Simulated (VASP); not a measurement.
Write the native input for VASP 6.6.1 that does the following.

* Task: single point
* Functional: HSE06
* Potentials or basis: VASP PAW PBE potentials, release 64 (Lu)
* Cutoff: 520 eV
* k mesh: 8 × 8 × 8
* Occupations: gaussian, width 0.05 eV
* Spin: no spin polarisation
* Dipole correction: no
* Grid for exact exchange (PRECFOCK): Normal
* Further INCAR settings: ALGO = Normal; EDIFF = 1e-06; NBANDS = 18
* Share of exact exchange: 0.25
* Screening parameter: 0.2079 1/Å

Crystal: Lu.

```
Lu
1.0
    -1.99020    1.99020    1.99020
     1.99020   -1.99020    1.99020
     1.99020    1.99020   -1.99020
Lu
1
Direct
  0.00000 0.00000 0.00000
```

This isn't the form of Lu at room conditions, which is hcp.

One way to write it, as run:

POSCAR

```
Lu
1.0
   -1.9901976986      1.9901976986      1.9901976986
    1.9901976986     -1.9901976986      1.9901976986
    1.9901976986      1.9901976986     -1.9901976986
Lu
1
Direct
    0.0000000000      0.0000000000      0.0000000000
```

INCAR.step1

```
PREC     = Accurate       # precision mode
ENCUT    = 520            # plane-wave cutoff, eV
EDIFF    = 1E-5           # SCF threshold, eV
ISMEAR   = 0              # smearing method
SIGMA    = 0.05           # smearing width, eV
LREAL    = False          # projectors in reciprocal space
LASPH    = True           # aspherical terms in the spheres
NELM     = 60             # most SCF steps
ALGO     = Normal         # electronic algorithm
ISIF     = 2              # what is computed and relaxed
LWAVE    = True           # write WAVECAR
LCHARG   = False          # write CHGCAR
GGA      = PE             # functional
NBANDS   = 18             # bands
KPAR     = 4
```

INCAR.step2

```
PREC     = Accurate       # precision mode
ENCUT    = 520            # plane-wave cutoff, eV
EDIFF    = 1E-6           # SCF threshold, eV
ISMEAR   = 0              # smearing method
SIGMA    = 0.05           # smearing width, eV
LREAL    = False          # projectors in reciprocal space
LASPH    = True           # aspherical terms in the spheres
NELM     = 60             # most SCF steps
ALGO     = Normal         # electronic algorithm
ISIF     = 2              # what is computed and relaxed
LWAVE    = False          # write WAVECAR
LCHARG   = False          # write CHGCAR
GGA      = PE             # functional
LHFCALC  = True           # exact exchange
HFSCREEN = 0.2079         # screening, 1/A
PRECFOCK = Normal       
ISTART   = 1            
NBANDS   = 18             # bands
KPAR     = 4
```

KPOINTS

```
regular mesh
0
Gamma
  8 8 8
```

Potentials or basis: VASP PAW PBE potentials, release 64 (Lu).

Launch:

```bash
$ cat potpaw_PBE.64/Lu/POTCAR > POTCAR
$ cp INCAR.step1 INCAR
$ mpirun -np 4 vasp_std > vasp.out
$ cp INCAR.step2 INCAR
$ mpirun -np 4 vasp_std > vasp.out
```

Results of the run:

The pressure is 0.2 GPa and the band gap on the k mesh is zero (an odd number of electrons rules out a gap without spin polarisation).

Caveat: the PAW data sets were made with another functional, which shifts forces and pressure a little; spin-orbit coupling is left out, which moves the levels of the heavy elements.

It took 52 min on 4 MPI ranks on Intel(R) Xeon(R) Platinum 8488C (Sapphire Rapids), on a shared host, peak memory 0.28 GiB a rank.
